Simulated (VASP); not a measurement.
**BaO: single point with PBE**

Crystal: BaO.

```
Ba O
1.0
     0.00000    2.78619    2.78619
     2.78619    0.00000    2.78619
     2.78619    2.78619    0.00000
Ba O
1 1
Direct
  0.00000 0.00000 0.00000
  0.50000 0.50000 0.50000
```

```yaml
Program: VASP 6.6.1
Task: single point
Functional: PBE
Potentials_or_basis: VASP PAW PBE potentials, release 64 (Ba_sv, O)
Cutoff: 600 eV
k_mesh: 8 × 8 × 8
Occupations: fermi-dirac, width 0.05 eV
Spin: no spin polarisation
```

| Item | Value |
| --- | --- |
| Pressure | 1.6 GPa |
| Band gap on the k mesh | 2.04 eV |

Levels at points of the mesh, in eV from the valence-band top:
```tsv
k point	band 5	band 6	band 7	band 8	band 9	band 10	band 11	band 12
(0.00, 0.00, 0.00)	-10.46	-0.30	-0.30	-0.30	3.47	4.69	4.69	4.69
(0.50, 0.00, 0.00)	-10.57	-1.92	-1.40	-1.40	4.91	7.10	7.10	8.09
(0.50, 0.50, 0.00)	-11.01	-0.13	-0.13	0.00	2.04	5.90	8.81	9.28
```

It took 17 s on 1 thread of Intel(R) Xeon(R) Platinum 8259CL CPU @ 2.50GHz (Skylake/Cascade Lake), with other jobs on the host, peak memory 0.18 GiB.

Caveat: spin-orbit coupling is left out, which moves the levels of the heavy elements. A k mesh can miss the band edges.
